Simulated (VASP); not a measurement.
# Ga4As3N (P1) in VASP: a series of runs, part 2 of 2

VASP 6.6.1. The steps go on from the part before.

### 3 Relaxation of volume and atoms at fixed shape, PBEsol

The input, INCAR:

```
SYSTEM = Ga4As3N
PREC     = Accurate       ! precision mode
ENCUT    = 700            ! plane-wave cutoff, eV
EDIFF    = 1E-7           ! SCF threshold, eV
ISMEAR   = -1             ! smearing method
SIGMA    = 0.05           ! smearing width, eV
LREAL    = Auto         
LASPH    = .TRUE.         ! aspherical terms in the spheres
NELM     = 120            ! most SCF steps
ALGO     = Normal         ! electronic algorithm
ISIF     = 8              ! what is computed and relaxed
LWAVE    = .FALSE.        ! write WAVECAR
LCHARG   = .FALSE.        ! write CHGCAR
GGA      = PS             ! functional
IBRION   = 2              ! ionic algorithm
NSW      = 100            ! ionic steps
EDIFFG   = -0.03          ! ionic threshold
ISYM     = -1           
GGA_COMPAT= .FALSE.      
NELMIN   = 4            
KPAR     = 1
```

The input, KPOINTS:

```
explicit points
1
Reciprocal
  0.25000000   0.25000000   0.25000000 1
```

The input, POSCAR:

```
Ga4As3N
1.0
   10.7390600000      0.0000000000      0.0000000000
    0.0000000000     10.7390600000      0.0000000000
    0.0000000000      0.0000000000     10.7390600000
Ga As N
32 24 8
Direct
    0.0017390000      0.9961020000      0.9989330000
    0.0032790000      0.9988720000      0.4956380000
    0.9960220000      0.5025360000      0.9990300000
    0.9987810000      0.4988990000      0.5007960000
    0.4988160000      0.0020400000      0.9997370000
    0.4969600000      0.0027020000      0.5037450000
    0.5018090000      0.5003010000      0.0008290000
    0.4970730000      0.5005610000      0.4955530000
    0.2477850000      0.2516150000      0.9984920000
    0.2494300000      0.2486040000      0.4992610000
    0.2507910000      0.7526360000      0.0017110000
    0.2485490000      0.7537010000      0.4984400000
    0.7497150000      0.2521630000      0.0008670000
    0.7519290000      0.2514260000      0.5012420000
    0.7494760000      0.7503300000      0.9982600000
    0.7523720000      0.7482330000      0.4995270000
    0.2475840000      0.0015550000      0.2510560000
    0.2501630000      0.9993030000      0.7503240000
    0.2474510000      0.4980900000      0.2479930000
    0.2515590000      0.4982200000      0.7500750000
    0.7469590000      0.0027920000      0.2473460000
    0.7502780000      0.9978980000      0.7497800000
    0.7501170000      0.4980370000      0.2484030000
    0.7463320000      0.4995750000      0.7464780000
    0.9985480000      0.2503320000      0.2465000000
    0.9989020000      0.2485960000      0.7500080000
    0.9991110000      0.7497420000      0.2534360000
    0.9996940000      0.7475720000      0.7506490000
    0.5016310000      0.2531520000      0.2469010000
    0.4993850000      0.2512710000      0.7505760000
    0.4971430000      0.7490780000      0.2502450000
    0.4985980000      0.7512860000      0.7506850000
    0.1240440000      0.1271320000      0.1241260000
    0.1290710000      0.1251870000      0.6240530000
    0.1207700000      0.6247670000      0.6252020000
    0.6255210000      0.1251330000      0.1258860000
    0.6259130000      0.1272250000      0.6233230000
    0.6255690000      0.6249840000      0.1262480000
    0.6250840000      0.6243010000      0.6277880000
    0.3733350000      0.3775150000      0.6243250000
    0.3740170000      0.8717980000      0.1232400000
    0.3771930000      0.8729010000      0.6231590000
    0.8731620000      0.3752050000      0.1239850000
    0.8735590000      0.8751260000      0.6271120000
    0.3750880000      0.1219930000      0.3764570000
    0.3764710000      0.6275050000      0.3746980000
    0.3771340000      0.6208410000      0.8754190000
    0.8766660000      0.1262550000      0.3728760000
    0.8739040000      0.6235580000      0.3747280000
    0.8775360000      0.6265560000      0.8754020000
    0.1253230000      0.3730340000      0.3765690000
    0.1228590000      0.8740260000      0.8724500000
    0.6229010000      0.3775970000      0.3706230000
    0.6257610000      0.3759760000      0.8758550000
    0.6221980000      0.8724700000      0.3785450000
    0.6239680000      0.8777290000      0.8741170000
    0.1267740000      0.6257750000      0.1222410000
    0.3737140000      0.3752970000      0.1268370000
    0.8744070000      0.3732660000      0.6271500000
    0.8766880000      0.8773050000      0.1254970000
    0.3767500000      0.1240670000      0.8744020000
    0.8756060000      0.1227030000      0.8756110000
    0.1242180000      0.3751320000      0.8767410000
    0.1241080000      0.8732660000      0.3755110000
```

Potentials or basis: VASP PAW PBE potentials, release 64 (Ga_d, As, N).

Command:

```bash
$ cat potpaw_PBE.64/Ga_d/POTCAR potpaw_PBE.64/As/POTCAR potpaw_PBE.64/N/POTCAR > POTCAR
$ mpirun -np 4 vasp_std > vasp.out
```

OUTCAR:

```text
SYSTEM = Ga4As3N
   PREC = Accurate
   ENCUT = 700
   EDIFF = 1E-7
   ISMEAR = -1
   LREAL = Auto
   LASPH = .TRUE.
   NELM = 120
   ISIF = 8
   GGA = PS
   IBRION = 2
   NSW = 100
   EDIFFG = -0.03
   ISYM = -1
   NELMIN = 4

 ion  position               nearest neighbor table
   1  0.002  0.996  0.999-  52 2.29  60 2.30  62 2.33  33 2.35
   2  0.003  0.999  0.496-  64 2.27  48 2.34  34 2.36  44 2.39
   3  0.996  0.503  0.999-  50 2.27  43 2.33  57 2.34  63 2.34
   4  0.999  0.499  0.501-  35 2.31  49 2.33  59 2.33  51 2.34
   5  0.499  0.002  1.000-  61 2.29  56 2.33  36 2.33  41 2.35
   6  0.497  0.003  0.504-  45 2.29  42 2.29  37 2.31  55 2.36
   7  0.502  0.500  0.001-  47 2.30  54 2.31  38 2.32
   8  0.497  0.501  0.496-  46 2.28  53 2.32  40 2.33  39 2.38
   9  0.248  0.252  0.998-  63 2.29  33 2.32  58 2.34
  10  0.249  0.249  0.499-  34 2.29  51 2.30  45 2.33  40 2.34
  11  0.251  0.753  0.002-  41 2.26  57 2.30  52 2.35  47 2.38
  12  0.249  0.754  0.498-  64 2.28  42 2.31  46 2.34  35 2.38
  13  0.750  0.252  0.001-  43 2.29  54 2.31  36 2.33
  14  0.752  0.251  0.501-  59 2.30  37 2.31  48 2.35  53 2.39
  15  0.749  0.750  0.998-  50 2.32  56 2.34  38 2.34
  16  0.752  0.748  0.500-  49 2.30  55 2.33  44 2.33  39 2.35
  17  0.248  0.002  0.251-  45 2.32  33 2.33  64 2.33  41 2.38
[... 875 lines left out ...]
  free  energy   TOTEN  =      -305.6208615205 eV

  energy  without entropy=     -305.6186716194  energy(sigma->0) =     -305.61976657

[... ionic steps 4 to 21 ...]

--------------------------------------- Ionic step       22  -------------------------------------------

 number of electron     576.0000002 magnetization

------------------------ aborting loop because EDIFF is reached ----------------------------------------
[... 191 lines left out ...]
--------------------------------------- Ionic step       24  -------------------------------------------

 number of electron     576.0000003 magnetization

 Free energy of the ion-electron system (eV)
  ---------------------------------------------------
  ext. energy  EPLUGINS =         0.00000000
  ---------------------------------------------------
  free energy    TOTEN  =      -311.89398716 eV

  energy without entropy =     -311.87931108  energy(sigma->0) =     -311.88664912

 E-fermi :   4.5584     XC(G=0): -10.2418

 val. band max:        4.3422740044   @ k =   0.2500   0.2500   0.2500
 cond. band min:       4.7724240287   @ k =   0.2500   0.2500   0.2500
 fundamental gap:      0.4301500243
 Fermi energy:         4.5584132395

 k-point     1 :       0.2500    0.2500    0.2500
  band No.  band energies     occupation
      1     -11.7756      2.00000
      2     -11.7488      2.00000
      3     -11.6269      2.00000
      4     -11.5816      2.00000
      5     -11.5044      2.00000
      6     -11.4659      2.00000
[... 292 lines left out ...]
    299       6.4275      0.00000
    300       6.5028      0.00000
 [bands above 300 left out]

------------------------ aborting loop because EDIFF is reached ----------------------------------------

  FORCE on cell =-STRESS in cart. coord.  units (eV):
  Direction    XX          YY          ZZ          XY          YZ          ZX
  --------------------------------------------------------------------------------------
  -------------------------------------------------------------------------------------
  Total       -2.0114030      1.0461860      0.9738725     -6.1980642     -6.3005904     -5.8244440
  in kB       -2.5987270      1.3516694      1.2582406     -8.0078815     -8.1403450     -7.5251652
  external PRESSURE =       0.0037276 kB  Pullay stress =       0.0000000 kB
[... 79 lines left out ...]
  FREE ENERGIE OF THE ION-ELECTRON SYSTEM (eV)
  ---------------------------------------------------
  free  energy   TOTEN  =      -311.8939871562 eV

  energy  without entropy=     -311.8793110827  energy(sigma->0) =     -311.88664912

 reached required accuracy - stopping structural energy minimisation
```

OSZICAR:

```text
N       E                     dE             d eps       ncg     rms          rms(c)
[... 343 lines left out ...]
DAV:   2    -0.311893987916E+03   -0.12194E-02   -0.19055E-02   944   0.426E-01    0.808E-02
DAV:   3    -0.311893998303E+03   -0.10387E-04   -0.19508E-03   936   0.164E-01    0.420E-02
DAV:   4    -0.311893978204E+03    0.20100E-04   -0.27750E-04   824   0.149E-01    0.172E-02
DAV:   5    -0.311893982207E+03   -0.40039E-05   -0.12819E-04   904   0.641E-02    0.715E-03
DAV:   6    -0.311893986611E+03   -0.44041E-05   -0.60319E-05   920   0.304E-02    0.489E-03
DAV:   7    -0.311893986918E+03   -0.30629E-06   -0.99749E-06   880   0.223E-02    0.310E-03
DAV:   8    -0.311893987151E+03   -0.23309E-06   -0.42610E-06  1008   0.832E-03    0.223E-03
DAV:   9    -0.311893987156E+03   -0.52969E-08   -0.71543E-07   720   0.557E-03
  24 F= -.31189399E+03 E0= -.31188665E+03  d E =-.968432E-03
```

Run time: 1.8 h. Hardware: 4 MPI ranks of Intel Xeon 6975P-C (Granite Rapids), shared host; peak memory 0.74 GiB.

Results:

```yaml
Free_energy: -311.8940 eV
Relaxed_volume: 19.38 Å³/atom
Relaxed_cell: a = 10.744 Å, b = 10.744 Å, c = 10.744 Å, α = 90.00°, β = 90.00°, γ = 90.00°
Space_group_after_relaxing_to_0.1_Å: P1 (No. 1)
Energy_gained_by_relaxing: 233.9 meV/atom
Ionic_steps: 24
Pressure_after_relaxing: 0.0 GPa
Largest_force_after_relaxing: 0.017 eV/Å
```

Forces in eV/Å, atoms in the order of the input:
```
Ga   0.003 -0.006  0.013
Ga  -0.003  0.001  0.008
Ga   0.001  0.000  0.010
Ga   0.004  0.012 -0.008
Ga  -0.001  0.001 -0.009
Ga   0.002 -0.001 -0.010
Ga   0.001  0.009 -0.004
Ga  -0.001 -0.008  0.007
Ga  -0.005 -0.003 -0.002
Ga   0.005 -0.010 -0.002
Ga  -0.002 -0.007 -0.009
Ga   0.003 -0.003  0.000
Ga  -0.004  0.002  0.007
Ga   0.009  0.003 -0.004
Ga   0.005 -0.006  0.002
Ga  -0.004 -0.008 -0.002
Ga   0.000  0.002 -0.009
Ga   0.006 -0.002 -0.005
Ga   0.003 -0.001 -0.002
Ga   0.001 -0.005  0.002
Ga  -0.004  0.000  0.002
Ga  -0.001  0.004  0.012
Ga  -0.002 -0.006 -0.007
Ga  -0.011  0.008 -0.001
Ga  -0.007  0.007  0.003
Ga  -0.004  0.010 -0.008
Ga   0.006 -0.012 -0.010
Ga   0.005  0.004  0.011
Ga  -0.001 -0.006  0.007
Ga   0.010  0.002  0.000
Ga   0.005  0.004 -0.006
Ga  -0.001 -0.003  0.003
As   0.000  0.007  0.009
As  -0.003 -0.003 -0.007
As  -0.002 -0.001 -0.005
As  -0.003 -0.002  0.000
As   0.002  0.006 -0.006
As   0.005  0.000  0.004
As   0.001  0.007  0.004
As  -0.004 -0.015  0.003
As  -0.010  0.003 -0.001
As  -0.005  0.005 -0.007
As   0.008  0.004  0.001
As   0.007 -0.007 -0.001
As   0.000  0.000 -0.012
As  -0.002  0.001 -0.007
As   0.003 -0.010 -0.002
As   0.002 -0.002  0.006
As  -0.006  0.003 -0.003
As   0.002  0.001  0.004
As  -0.004  0.003 -0.002
As   0.005  0.008  0.001
As  -0.008  0.000  0.005
As   0.007 -0.006  0.007
As   0.000 -0.002  0.003
As   0.002 -0.013  0.004
N   -0.010  0.012  0.002
N   -0.006 -0.001  0.002
N    0.005  0.006  0.002
N    0.003  0.003 -0.004
N   -0.008  0.002 -0.002
N    0.004 -0.002  0.009
N   -0.012  0.003  0.007
N    0.012  0.010 -0.002
```

The path:
| step | energy change (eV) | largest force (eV/Å) | pressure (GPa) | volume (Å³) |
| --- | --- | --- | --- | --- |
| 1 | 0.0000 | 4.0194 | 4.31 | 1238.51 |
| 2 | -8.2892 | 1.9121 | -3.80 | 1334.18 |
| 3 | -8.6986 | 1.6425 | -5.29 | 1360.52 |
| 4 | -13.3410 | 1.0952 | -1.00 | 1266.52 |
| 5 | -13.4615 | 1.1500 | 0.07 | 1250.46 |
| 6 | -14.3468 | 0.7546 | 0.29 | 1241.95 |
| 7 | -14.5155 | 0.8477 | 0.55 | 1236.39 |
| 8 | -14.7796 | 0.3005 | -0.43 | 1248.30 |
| 9 | -14.7934 | 0.3289 | -0.68 | 1251.67 |
| 10 | -14.8940 | 0.2116 | 0.28 | 1237.35 |
| 11 | -14.8940 | 0.2164 | 0.30 | 1237.00 |
| 12 | -14.9303 | 0.1233 | 0.01 | 1240.94 |
| 13 | -14.9313 | 0.1223 | -0.04 | 1241.69 |
| 14 | -14.9447 | 0.0795 | -0.05 | 1241.51 |
| 15 | -14.9474 | 0.0972 | -0.05 | 1241.39 |
| 16 | -14.9569 | 0.0735 | 0.06 | 1239.59 |
| 17 | -14.9585 | 0.0855 | 0.14 | 1238.32 |
| 18 | -14.9653 | 0.0596 | -0.05 | 1240.83 |
| 19 | -14.9656 | 0.0637 | -0.09 | 1241.40 |
| 20 | -14.9689 | 0.0346 | 0.04 | 1239.70 |
| 21 | -14.9689 | 0.0395 | 0.05 | 1239.51 |
| 22 | -14.9705 | 0.0305 | 0.00 | 1240.25 |
| 23 | -14.9707 | 0.0351 | -0.02 | 1240.56 |
| 24 | -14.9717 | 0.0169 | 0.00 | 1240.08 |

Final structure:
```
Ga As N
1.0
    10.74360    0.00000    0.00000
     0.00000   10.74360    0.00000
     0.00000    0.00000   10.74360
Ga As N
32 24 8
Direct
  0.97149 0.00521 0.99703
  0.01932 0.97760 0.47584
  0.03616 0.49777 0.00173
  0.98252 0.47758 0.52451
  0.47207 0.02542 0.98508
  0.50955 0.00996 0.49566
  0.48333 0.48140 0.01304
  0.49147 0.50055 0.50173
  0.25498 0.26399 0.98639
  0.24559 0.25176 0.49925
  0.22810 0.73067 0.01769
  0.22534 0.76238 0.47390
  0.76927 0.23303 0.98169
  0.76914 0.26548 0.52729
  0.77197 0.76769 0.01804
  0.75424 0.75205 0.49887
  0.22744 0.98087 0.26049
  0.26201 0.02554 0.77651
  0.24394 0.50038 0.21156
  0.22562 0.47743 0.77012
  0.77146 0.98228 0.22739
  0.77785 0.02491 0.76812
  0.75111 0.50020 0.24624
  0.76897 0.48005 0.74164
  0.00235 0.24987 0.24990
  0.99221 0.25794 0.77502
  0.01433 0.75867 0.23307
  0.00506 0.75167 0.74810
  0.47407 0.26950 0.22131
  0.47870 0.23357 0.77293
  0.50058 0.75409 0.24494
  0.50366 0.74880 0.75453
  0.12350 0.12325 0.11613
  0.11792 0.12599 0.63291
  0.12355 0.61757 0.62309
  0.62487 0.12546 0.11643
  0.62885 0.13252 0.64073
  0.62504 0.62578 0.11786
  0.63254 0.61800 0.62612
  0.36767 0.36982 0.63723
  0.36375 0.87588 0.11987
  0.36920 0.88292 0.62413
  0.88354 0.37505 0.11411
  0.88191 0.88319 0.62412
  0.36749 0.12534 0.36393
  0.36383 0.62412 0.36085
  0.36377 0.61657 0.88079
  0.87745 0.12024 0.37675
  0.88703 0.62434 0.37271
  0.88744 0.62129 0.88210
  0.12375 0.38449 0.37176
  0.12128 0.88040 0.88574
  0.62203 0.36952 0.37479
  0.62495 0.36596 0.87604
  0.63292 0.87790 0.36686
  0.63064 0.89108 0.88313
  0.12854 0.61613 0.11854
  0.36074 0.37564 0.10893
  0.88071 0.36893 0.64110
  0.88577 0.87815 0.12030
  0.36493 0.13983 0.88354
  0.88287 0.13128 0.87819
  0.12660 0.37049 0.88515
  0.11832 0.86740 0.35918
```

Caveat: the PAW data sets were made with another functional, which shifts forces and pressure a little.
